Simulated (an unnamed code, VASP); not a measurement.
# Two plane-wave programs on Au2Cl3

```
CELL_PARAMETERS angstrom
4.36400 0.00000 0.00000
-2.18200 3.77934 0.00000
0.00000 0.00000 6.78968
ATOMIC_POSITIONS crystal
Au 0.33333 0.66667 0.24500
Au 0.66667 0.33333 0.75500
Cl 0.00000 0.00000 0.00000
Cl 0.33333 0.66667 0.64500
Cl 0.66667 0.33333 0.35500
```

Alike in both runs: task relaxation of cell and atoms; functional PBE; k mesh 6 × 6 × 4; occupations gaussian, width 0.1 eV; no spin polarisation.

|  | VASP | unnamed code |
| --- | --- | --- |
| version | VASP 6.6.1 | unnamed code |
| potentials or method | VASP PAW PBE potentials, release 64 (Au_sv_GW, Cl) | scalar-relativistic, plane waves, PAW |
| plane-wave cutoff (eV) | 540 | 420 |
| valence electrons in the cell | 59 | 59 |

|  | VASP | unnamed code | unnamed code less VASP |
| --- | --- | --- | --- |
| gap on the k mesh at the Fermi level, each at its own relaxed structure (eV) | none | none | - |
| relaxed volume (Å³/atom) | 23.59 | 25.58 | +1.997 |
| relaxed length of the cell vector where the two differ most in proportion (Å) | 8.134 | 8.941 | +0.8066 |

A gap of «none» marks a metal or a gap that the smearing closes. One of these differences is far larger than is usual between the two programs; its cause wasn't traced.

Neither program's run includes spin-orbit coupling.

Cost of the runs:

|  | VASP | unnamed code |
| --- | --- | --- |
| wall time | not given | 68 s |
| run on | 1 core | 1 thread |
| processor | Intel Xeon Platinum 8259CL (Skylake/Cascade Lake) | Arm Neoverse V2 |
| launch command | `mpirun -np 1 vasp_std > vasp.out` | `dft run input.yaml --threads 1 --pin off --max-ram 2560MiB --backend cpu --events-out ev --progress --plain --runs-dir out` |

Each time is that of a single run on a shared host, so it is rough. The unnamed code's time covers its whole relaxation, of 13 steps. The unnamed code was a development build. These times show the scale of the cost.
